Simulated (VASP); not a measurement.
**NaFeN: dielectric tensor with PBE**

NaFeN:

```xyz
6
Lattice="2.9738 0.0000 0.0000 -1.4869 2.5754 0.0000 0.0000 0.0000 9.7327" Properties=species:S:1:pos:R:3 pbc="T T T"
Na    1.4869    0.8585    7.4048
Na    0.0000    1.7170    2.5384
Fe    0.0000    0.0000    5.0439
Fe    0.0000    0.0000    0.1775
N     0.0000    1.7170    5.5047
N     1.4869    0.8585    0.6384
```

```yaml
Program: VASP 6.6.1
Task: dielectric tensor
Functional: PBE
Potentials_or_basis: VASP PAW PBE potentials, release 64 (Na_pv, Fe, N)
Cutoff: 520 eV
k_mesh: 9 × 9 × 2
Occupations: gaussian, width 0.01 eV
Spin: no spin polarisation
Dipole_correction: no
Further_INCAR_settings: ALGO = Normal; EDIFF = 1e-08
```

```json
{"Band gap on the k mesh": "0.37 eV (least direct gap 0.67 eV)", "Electronic dielectric tensor (diagonal)": "32.48, 32.48, 6.31", "Born charges (mean of the diagonal)": "Na +1.08; Fe -4.49; N +3.41 e"}
```

Levels at points of the mesh, in eV from the valence-band top:
```
           k point  band 16  band 17  band 18  band 19  band 20  band 21  band 22  band 23  band 24
(0.00, 0.00, 0.00)    -1.73    -0.59    -0.59    -0.59    -0.59     1.83     2.54     4.18     4.19
(0.00, 0.00, 0.50)    -2.13    -0.59    -0.59    -0.59    -0.59     2.09     2.09     4.19     4.19
```

Electronic dielectric tensor:
```
32.48  0.00  0.00
 0.00 32.48  0.00
 0.00  0.00  6.31
```

Born effective charge tensors (e):
atom 1, Na
```
0.90 0.00 0.00
0.00 0.90 0.00
0.00 0.00 1.45
```
atom 2, Na
```
0.90 0.00 0.00
0.00 0.90 0.00
0.00 0.00 1.45
```
atom 3, Fe
```
-5.88  0.00  0.00
 0.00 -5.88  0.00
 0.00  0.00 -1.72
```
atom 4, Fe
```
-5.88  0.00  0.00
 0.00 -5.88  0.00
 0.00  0.00 -1.72
```
atom 5, N
```
4.98 0.00 0.00
0.00 4.98 0.00
0.00 0.00 0.27
```
atom 6, N
```
4.98 0.00 0.00
0.00 4.98 0.00
0.00 0.00 0.27
```

Wall time 14 min on 1 thread of Intel(R) Xeon(R) 6975P-C (Granite Rapids), on a shared host, peak memory 0.39 GiB.

Caveat: the gap is small at this level, which inflates the dielectric constant. Spin polarisation is off, so any magnetic state and its effect on volume and gap are missing.
